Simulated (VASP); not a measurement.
Here is a VASP 6.6.1 calculation.

File INCAR:

```
  PREC = Accurate
  ENCUT = 520
  EDIFF = 1E-7
  ISMEAR = 0
  SIGMA = 0.15
  LREAL = F
  LASPH = T
  NELM = 80
  ALGO = Fast
  ISIF = 2
  LWAVE = F
  LCHARG = T
  GGA = PS
  LELF = T
  LVHAR = T
  NBANDS = 10
```

File KPOINTS:

```
regular mesh
0
Gamma
  14 14 14
```

POSCAR

```
Rb
1.0
   -2.4999876517      2.4999876517      3.5349825394
    2.4999876517     -2.4999876517      3.5349825394
    2.4999876517      2.4999876517     -3.5349825394
Rb
1
Direct
    0.0000000000      0.0000000000      0.0000000000
```

Potentials or basis: VASP PAW PBE potentials, release 64 (Rb_sv).

Launch:

```bash
$ cat potpaw_PBE.64/Rb_sv/POTCAR > POTCAR
$ mpirun -np 1 vasp_std > vasp.out
```

(1) What does it give for the band gap on the k mesh?

(2) Estimate the pressure.

Results:

(1) zero (an odd number of electrons rules out a gap without spin polarisation).

(2) -0.1 GPa.

Caveat: the PAW data sets were made with another functional, which shifts forces and pressure a little.

The PBEsol single point behind this took 7 min of wall time on one MPI rank of Intel Xeon 8259CL. The host was shared, so the time is rough.
